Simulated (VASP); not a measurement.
# ZrS (P4/mmm) in VASP: notebook

ZrS is run at these levels: PBE; tasks: relaxation of cell and atoms.

Program: VASP 6.6.1. These are calculated values, not measurements. Logs are shortened: lines on timing, memory, paths and dates and some standing lists are left out, and cuts for length are marked.

### Step 1. The cell of the first run

Symmetry: P4/mmm, No. 123, tetragonal system. Conventional cell: a = 2.990 Å, b = 2.990 Å, c = 4.037 Å, α = 90.00°, β = 90.00°, γ = 90.00°. Zr (site symmetry 4/mmm) has 8 S at 2.92 Å and 4 Zr at 2.99 Å within 3.8 Å. Within 3.8 Å of S (site symmetry 4/mmm) lie 8 Zr at 2.92 Å and 4 S at 2.99 Å.

### Step 2. Relaxation of cell and atoms, PBE

INCAR

```
PREC     = Accurate       # precision mode
ENCUT    = 500            # plane-wave cutoff, eV
EDIFF    = 1E-7           # SCF threshold, eV
ISMEAR   = 1              # smearing method
SIGMA    = 0.1            # smearing width, eV
LREAL    = False          # projectors in reciprocal space
LASPH    = True           # aspherical terms in the spheres
NELM     = 120            # most SCF steps
ALGO     = Normal         # electronic algorithm
ISIF     = 3              # what is computed and relaxed
LWAVE    = False          # write WAVECAR
LCHARG   = False          # write CHGCAR
GGA      = PE             # functional
IBRION   = 2              # ionic algorithm
NSW      = 80             # ionic steps
EDIFFG   = -0.01          # ionic threshold
GGA_COMPAT= False        
NELMIN   = 4
```

KPOINTS

```
regular mesh
0
Gamma
  8 8 6
```

POSCAR

```
ZrS
1.0
    2.9900000000      0.0000000000      0.0000000000
    0.0000000000      2.9900000000      0.0000000000
    0.0000000000      0.0000000000      4.0365000000
Zr S
1 1
Direct
    0.0000000000      0.0000000000      0.0000000000
    0.5000000000      0.5000000000      0.5000000000
```

Potentials or basis: VASP PAW PBE potentials, release 64 (Zr_sv, S).

Started as:

```bash
> cat potpaw_PBE.64/Zr_sv/POTCAR potpaw_PBE.64/S/POTCAR > POTCAR
> mpirun -np 1 vasp_std > vasp.out
```

OUTCAR:

```text
PREC = Accurate
   ENCUT = 500
   EDIFF = 1E-7
   ISMEAR = 1
   LREAL = False
   LASPH = True
   NELM = 120
   ISIF = 3
   GGA = PE
   IBRION = 2
   NSW = 80
   EDIFFG = -0.01
   NELMIN = 4

 ion  position               nearest neighbor table
   1  0.000  0.000  0.000-   2 2.92   2 2.92   2 2.92   2 2.92   2 2.92   2 2.92   2 2.92   2 2.92

   2  0.500  0.500  0.500-   1 2.92   1 2.92   1 2.92   1 2.92   1 2.92   1 2.92   1 2.92   1 2.92

  LATTYP: Found a simple tetragonal cell.
 ALAT       =     2.9900000000
 C/A-ratio  =     1.3500000000

  Lattice vectors:

 A1 = (   2.9900000000,   0.0000000000,   0.0000000000)
 A2 = (   0.0000000000,   2.9900000000,   0.0000000000)
 A3 = (   0.0000000000,   0.0000000000,   4.0365000000)

Analysis of symmetry for initial positions (statically):
=====================================================================
 Subroutine PRICEL returns:
 Original cell was already a primitive cell.

 Routine SETGRP: Setting up the symmetry group for a
 simple tetragonal supercell.

 Subroutine GETGRP returns: Found 16 space group operations
 (whereof 16 operations were pure point group operations)
 out of a pool of 16 trial point group operations.

The static configuration has the point symmetry D_4h.

Analysis of symmetry for dynamics (positions and initial velocities):
=====================================================================
 Subroutine PRICEL returns:
 Original cell was already a primitive cell.

 Routine SETGRP: Setting up the symmetry group for a
 simple tetragonal supercell.

 Subroutine GETGRP returns: Found 16 space group operations
 (whereof 16 operations were pure point group operations)
 out of a pool of 16 trial point group operations.

The dynamic configuration has the point symmetry D_4h.

 Subroutine INISYM returns: Found 16 space group operations
 (whereof 16 operations are pure point group operations),
 and found     1 'primitive' translations

----------------------------------------------------------------------------------------

                                     Primitive cell

  volume of cell :      36.0867

  direct lattice vectors                    reciprocal lattice vectors
     2.990000000  0.000000000  0.000000000     0.334448161  0.000000000  0.000000000
     0.000000000  2.990000000  0.000000000     0.000000000  0.334448161  0.000000000
     0.000000000  0.000000000  4.036500000     0.000000000  0.000000000  0.247739378

  length of vectors
     2.990000000  2.990000000  4.036500000     0.334448161  0.334448161  0.247739378

  position of ions in fractional coordinates (direct lattice)
     0.000000000  0.000000000  0.000000000
     0.500000000  0.500000000  0.500000000

  ion indices of the primitive-cell ions
   primitive index   ion index
                 1           1
                 2           2

----------------------------------------------------------------------------------------

 KPOINTS: regular mesh

Automatic generation of k-mesh.
 Grid dimensions read from file:
 generate k-points for:    8    8    6

 Generating k-lattice:

  Cartesian coordinates                     Fractional coordinates (reciprocal lattice)
     0.041806020  0.000000000  0.000000000     0.125000000  0.000000000  0.000000000
     0.000000000  0.041806020  0.000000000     0.000000000  0.125000000  0.000000000
     0.000000000  0.000000000  0.041289896     0.000000000  0.000000000  0.166666667

  Length of vectors
     0.041806020  0.041806020  0.041289896

  Shift w.r.t. Gamma in fractional coordinates (k-lattice)
     0.000000000  0.000000000  0.000000000

 Subroutine IBZKPT returns following result:
 ===========================================

 Found     60 irreducible k-points:

 Following reciprocal coordinates:
            Coordinates               Weight
  0.000000  0.000000  0.000000      1.000000
  0.125000  0.000000  0.000000      4.000000
  0.250000  0.000000  0.000000      4.000000
  0.375000  0.000000  0.000000      4.000000
  0.500000  0.000000  0.000000      2.000000
  0.125000  0.125000  0.000000      4.000000
[... 16 lines left out ...]
  0.375000  0.125000  0.166667     16.000000
  0.500000  0.125000  0.166667      8.000000
 [... further k-points ...]
   k-points           NKPTS =     60   k-points in BZ     NKDIM =     60   number of bands    NBANDS=     13
   number of dos      NEDOS =    301   number of ions     NIONS =      2
   total plane-waves  NPLWV =  17280
   dimension x,y,z NGX =    24 NGY =   24 NGZ =   30
   dimension x,y,z NGXF=    48 NGYF=   48 NGZF=   60
   ions per type =               1   1
   NGX,Y,Z   is equivalent  to a cutoff of  13.34, 13.34, 12.36 a.u.
   NGXF,Y,Z  is equivalent  to a cutoff of  26.69, 26.69, 24.71 a.u.
 SYSTEM =  unknown system
   PREC   = accura    normal or accurate (medium, high low for compatibility)
   ISTART =      0    job   : 0-new  1-cont  2-samecut
   ICHARG =      2    charge: 1-file 2-atom 10-const
   ISPIN  =      1    spin polarized calculation?
   LNONCOLLINEAR =      F non collinear calculations
   LSORBIT =      F    spin-orbit coupling
   LASPH  =      T    aspherical Exc in radial PAW
   ENCUT  =  500.0 eV  36.75 Ry    6.06 a.u.   5.45  5.45  7.36*2*pi/ulx,y,z
   NELM   =    120;   NELMIN=  4; NELMDL= -5     # of ELM steps
   EDIFF  = 0.1E-06   stopping-criterion for ELM
   LREAL  =      F    real-space projection
   EDIFFG = -.1E-01   stopping-criterion for IOM
   NSW    =     80    number of steps for IOM
   IBRION =      2    ionic relax: 0-MD 1-quasi-New 2-CG
   NFREE  =      1    steps in history (QN), initial steepest desc. (CG)
   ISIF   =      3    stress and relaxation
   ISYM   =      2    0-nonsym 1-usesym 2-fastsym
   POTIM  = 0.5000    time-step for ionic-motion
   TEBEG  =    0.0;   TEEND  =   0.0 temperature during run
   PSTRESS=    0.0 pullay stress
   NELECT =      18.0000    total number of electrons
   NUPDOWN=      -1.0000    fix difference up-down
   EMIN   =  10.00;   EMAX   =-10.00  energy-range for DOS
   EFERMI =   0.00;   METHOD = LEGACY
   ISMEAR =     1;   SIGMA  =   0.10  broadening in eV -4-tet -1-fermi 0-gaus
   EFERMI_NEDOS =   21; number of points for ismear=-14 and -15
   IALGO  =     38    algorithm
   IMIX   =      4    mixing-type and parameters
     AMIX     =   0.40;   BMIX     =  1.00
     AMIX_MAG =   1.60;   BMIX_MAG =  1.00
  volume/ion in A,a.u.               =      18.04       121.76
  Fermi-wavevector in a.u.,A,eV,Ry     =   1.298324  2.453477 22.934610  1.685646
  Thomas-Fermi vector in A             =   2.429660
   LORBIT       =      0    0 simple, 1 ext, 2 COOP (PROOUT), +10 PAW based schemes
   GGA     = PE    functional components
   LHFCALC =     F    Hartree Fock is set to
   AEXX    =    0.0000 exact exchange contribution
   IVDW    =     0    specifies the selected vdW correction
   LEPSILON=     F    determine dielectric tensor
   LRPA    =     F    only Hartree local field effects (RPA)
 conjugate gradient relaxation of ions
 non-spin polarized calculation
 Methfessel and Paxton  Order N= 1 SIGMA  =   0.10
  energy-cutoff  :      500.00
  volume of cell :       36.09
 maximum number of plane-waves:       942
 NGX is ok and might be reduce to    24
   NGX = 11   NGY = 11   NGZ = 15

--------------------------------------- Ionic step        1  -------------------------------------------

 number of electron      18.0000000 magnetization

 Free energy of the ion-electron system (eV)
  ---------------------------------------------------
  ext. energy  EPLUGINS =         0.00000000
  ---------------------------------------------------
  free energy    TOTEN  =       -14.01804123 eV

  energy without entropy =      -14.01897978  energy(sigma->0) =      -14.01835408

------------------------ aborting loop because EDIFF is reached ----------------------------------------

  FORCE on cell =-STRESS in cart. coord.  units (eV):
  Direction    XX          YY          ZZ          XY          YZ          ZX
  --------------------------------------------------------------------------------------
  -------------------------------------------------------------------------------------
  Total        3.0209642      3.0209642     -6.5910463      0.0000000     -0.0000000     -0.0000000
  in kB      134.1247193    134.1247193   -292.6291691      0.0000000     -0.0000000     -0.0000000
  external PRESSURE =      -8.1265769 kB  Pullay stress =       0.0000000 kB

 VOLUME and BASIS-vectors are now :
 -----------------------------------------------------------------------------
  energy-cutoff  :      500.00
  volume of cell :       36.09
      direct lattice vectors                 reciprocal lattice vectors
     2.990000000  0.000000000  0.000000000     0.334448161  0.000000000  0.000000000
     0.000000000  2.990000000  0.000000000     0.000000000  0.334448161  0.000000000
     0.000000000  0.000000000  4.036500000     0.000000000  0.000000000  0.247739378
[... 253 lines left out ...]
 POSITION                                       TOTAL-FORCE (eV/Angst)
 -----------------------------------------------------------------------------------
      0.00000      0.00000      0.00000        -0.000000     -0.000000      0.000000
      1.61207      1.61207      1.61166         0.000000      0.000000      0.000000
 -----------------------------------------------------------------------------------
    total drift:                                0.000000      0.000000     -0.000000

  FREE ENERGIE OF THE ION-ELECTRON SYSTEM (eV)
  ---------------------------------------------------
  free  energy   TOTEN  =       -15.3281353695 eV

  energy  without entropy=      -15.3276626149  energy(sigma->0) =      -15.32797778

--------------------------------------- Ionic step        9  -------------------------------------------

 number of electron      17.9999996 magnetization

 Free energy of the ion-electron system (eV)
  ---------------------------------------------------
  ext. energy  EPLUGINS =         0.00000000
  ---------------------------------------------------
  free energy    TOTEN  =       -15.32822108 eV

  energy without entropy =      -15.32767795  energy(sigma->0) =      -15.32804004

 E-fermi :  11.3787     XC(G=0): -11.7868

 val. band max:       11.3378817257   @ k =   0.2500   0.2500   0.3333
 cond. band min:      11.3944172998   @ k =   0.2500   0.0000   0.0000
 fundamental gap:      0.0565355741
 Fermi energy:        11.3787259345

 k-point     1 :       0.0000    0.0000    0.0000
  band No.  band energies     occupation
      1     -38.1566      2.00000
      2     -15.9924      2.00000
      3     -15.9873      2.00000
      4     -15.9873      2.00000
      5      -4.4452      2.00000
      6       8.5588      2.00000
      7       8.5653      2.00000
      8       8.5653      2.00000
      9       8.5653      2.00000
     10       8.6083      2.00000
     11      13.8800      0.00000
     12      13.8800      0.00000
     13      13.9869      0.00000

 k-point     2 :       0.1250    0.0000    0.0000
  band No.  band energies     occupation
      1     -38.1497      2.00000
      2     -16.0775      2.00000
      3     -15.9842      2.00000
      4     -15.9791      2.00000
      5      -4.2597      2.00000
      6       6.9766      2.00000
      7       8.3975      2.00000
      8       8.4408      2.00000
      9       8.7006      2.00000
     10       9.8322      2.00000
     11      13.9601      0.00000
[... 339 lines left out ...]
 k-point    24 :       0.5000    0.1250    0.1667
  band No.  band energies     occupation
      1     -38.0912      2.00000
      2     -16.5252      2.00000
      3     -16.0650      2.00000
      4     -15.9950      2.00000
      5      -2.8576      2.00000
      6       3.8447      2.00000
      7       6.5355      2.00000
      8       7.8180      2.00000
      9      10.3065      2.00000
     10      12.5938     -0.00000
     11      13.1965     -0.00000
     12      14.9585      0.00000
     13      15.9087      0.00000

 [... further k-points ...]
[... 5 lines left out ...]
  --------------------------------------------------------------------------------------
  -------------------------------------------------------------------------------------
  Total        0.0105067      0.0105067      0.0133988      0.0000000     -0.0000000      0.0000000
  in kB        0.5022521      0.5022521      0.6405044      0.0000000     -0.0000000      0.0000000
  external PRESSURE =       0.5483362 kB  Pullay stress =       0.0000000 kB

 VOLUME and BASIS-vectors are now :
 -----------------------------------------------------------------------------
  energy-cutoff  :      500.00
  volume of cell :       33.52
      direct lattice vectors                 reciprocal lattice vectors
     3.226592927  0.000000000 -0.000000000     0.309924438  0.000000000  0.000000000
     0.000000000  3.226592927 -0.000000000     0.000000000  0.309924438  0.000000000
    -0.000000000 -0.000000000  3.219326698     0.000000000  0.000000000  0.310623958

 POSITION                                       TOTAL-FORCE (eV/Angst)
 -----------------------------------------------------------------------------------
      0.00000      0.00000      0.00000        -0.000000     -0.000000      0.000000
      1.61330      1.61330      1.60966         0.000000      0.000000      0.000000
 -----------------------------------------------------------------------------------
    total drift:                               -0.000000      0.000000     -0.000000

  FREE ENERGIE OF THE ION-ELECTRON SYSTEM (eV)
  ---------------------------------------------------
  free  energy   TOTEN  =       -15.3282210777 eV

  energy  without entropy=      -15.3276779521  energy(sigma->0) =      -15.32804004

 reached required accuracy - stopping structural energy minimisation
```

Wall time 3.5 min (1 thread of AMD EPYC 7R43 (Zen 3), shared host); peak memory 0.13 GiB.

Results:

```yaml
Free_energy: -15.3282 eV
Relaxed_volume: 16.76 Å³/atom
Relaxed_cell: a = 3.227 Å, b = 3.227 Å, c = 3.219 Å, α = 90.00°, β = 90.00°, γ = 90.00°
Space_group_after_relaxing_to_0.05_Å: Pm-3m (No. 221)
Energy_gained_by_relaxing: 655.1 meV/atom
Ionic_steps: 9
Pressure_after_relaxing: 0.1 GPa
Band_gap_on_the_k_mesh: zero (band 9 reaches 14.79 eV, above the bottom of band 10 at 8.61 eV)
```

The path:
```
step  energy change (eV)  largest force (eV/Å)  pressure (GPa)  volume (Å³)
   1              0.0000                0.0000           -0.81        36.09
   2             -1.2195                0.0000           -4.84        34.93
   3             -1.2979                0.0000           -3.80        34.51
   4             -1.2993                0.0000           -3.61        34.46
   5             -1.2929                0.0000            4.91        32.45
   6             -1.3097                0.0000           -0.11        33.56
   7             -1.3097                0.0000           -0.04        33.54
   8             -1.3101                0.0000            0.10        33.51
   9             -1.3102                0.0000            0.05        33.52
```

Final structure:
```
Zr S
1.0
     3.22659    0.00000    0.00000
     0.00000    3.22659    0.00000
     0.00000    0.00000    3.21933
Zr S
1 1
Direct
  0.00000 0.00000 0.00000
  0.50000 0.50000 0.50000
```

Levels at points of the mesh, in eV from the Fermi level:
```tsv
k point	band 5	band 6	band 7	band 8	band 9	band 10	band 11	band 12	band 13
(0.00, 0.00, 0.00)	-15.82	-2.82	-2.81	-2.81	-2.81	-2.77	2.50	2.50	2.61
(0.50, 0.00, 0.00)	-14.29	-8.17	-3.84	-3.79	-1.59	3.11	3.40	4.50	4.51
(0.50, 0.50, 0.00)	-14.25	-5.93	-5.93	-2.35	-1.95	0.36	0.36	0.96	4.54
(0.00, 0.00, 0.50)	-14.28	-8.16	-3.84	-3.84	-1.56	3.11	3.43	4.48	4.48
(0.50, 0.00, 0.50)	-14.24	-5.93	-5.92	-2.32	-1.98	0.32	0.35	0.92	4.55
(0.50, 0.50, 0.50)	-13.01	-7.31	-7.31	-7.29	3.41	3.42	3.42	4.71	4.71
```

### Step 3. Relaxation of cell and atoms, PBE, target pressure 10 GPa, at which the enthalpy is minimised

INCAR

```
PREC = Accurate
ENCUT = 500
EDIFF = 1E-7
ISMEAR = 1
SIGMA = 0.1
LREAL = False
LASPH = True
NELM = 120
ALGO = Normal
ISIF = 3
LWAVE = False
LCHARG = False
GGA = PE
IBRION = 2
NSW = 80
EDIFFG = -0.01
PSTRESS = 100.0
GGA_COMPAT = False
NELMIN = 4
```

KPOINTS

```
Automatic mesh
0
Gamma
  8 8 6
```

POSCAR is that of step 2.

Potentials or basis: VASP PAW PBE potentials, release 64 (Zr_sv, S).

Started as:

```bash
> cat potpaw_PBE.64/Zr_sv/POTCAR potpaw_PBE.64/S/POTCAR > POTCAR
> mpirun -np 1 vasp_std > vasp.out
```

Run time: 5.6 min. Hardware: 1 thread of AMD EPYC 7R43 (Zen 3), shared host; peak memory 0.14 GiB.

It converged, with:

```yaml
Free_energy: -15.2680 eV
Relaxed_volume: 15.75 Å³/atom
Relaxed_cell: a = 3.161 Å, b = 3.161 Å, c = 3.152 Å, α = 90.00°, β = 90.00°, γ = 90.00°
Space_group_after_relaxing_to_0.05_Å: Pm-3m (No. 221)
Energy_change_on_relaxing_the_enthalpy_is_what_falls: -625.0 meV/atom
Ionic_steps: 11
Pressure_after_relaxing: 10.1 GPa
Band_gap_on_the_k_mesh: zero (band 9 reaches 15.88 eV, above the bottom of band 10 at 9.47 eV)
```

Step by step:
```tsv
step	energy change (eV)	largest force (eV/Å)	pressure (GPa)	volume (Å³)
1	0.0000	0.0000	-0.81	36.09
2	-0.9901	0.0000	24.39	29.45
3	-0.9887	0.0000	24.55	29.43
4	-1.0434	0.0000	2.68	33.24
5	-1.2016	0.0000	13.61	30.91
6	-1.1993	0.0000	13.85	30.87
7	-1.2771	0.0000	6.72	32.11
8	-1.2497	0.0000	10.08	31.49
9	-1.2489	0.0000	10.14	31.48
10	-1.2507	0.0000	9.98	31.51
11	-1.2499	0.0000	10.05	31.50
```

Final structure:
```
Zr S
1.0
     3.16095    0.00000    0.00000
     0.00000    3.16095    0.00000
     0.00000    0.00000    3.15228
Zr S
1 1
Direct
  0.00000 0.00000 0.00000
  0.50000 0.50000 0.50000
```

Levels at points of the mesh, in eV from the Fermi level:
| k point | band 5 | band 6 | band 7 | band 8 | band 9 | band 10 | band 11 | band 12 | band 13 |
| --- | --- | --- | --- | --- | --- | --- | --- | --- | --- |
| (0.00, 0.00, 0.00) | -16.20 | -3.09 | -3.08 | -2.83 | -2.83 | -2.77 | 2.65 | 2.67 | 2.67 |
| (0.50, 0.00, 0.00) | -14.44 | -8.53 | -4.01 | -3.95 | -1.72 | 3.37 | 3.73 | 4.16 | 4.94 |
| (0.50, 0.50, 0.00) | -14.51 | -6.12 | -6.12 | -2.49 | -1.93 | 0.32 | 0.32 | 1.16 | 4.95 |
| (0.00, 0.00, 0.50) | -14.43 | -8.52 | -4.00 | -4.00 | -1.70 | 3.36 | 3.78 | 4.14 | 4.91 |
| (0.50, 0.00, 0.50) | -14.50 | -6.11 | -6.11 | -2.46 | -1.97 | 0.27 | 0.30 | 1.11 | 4.97 |
| (0.50, 0.50, 0.50) | -13.08 | -7.74 | -7.74 | -7.72 | 3.64 | 3.64 | 3.64 | 5.14 | 5.15 |

Caveat: the cell is relaxed towards a set pressure, so the enthalpy falls and the energy may rise.

(Part 1 of 2 ends here.)
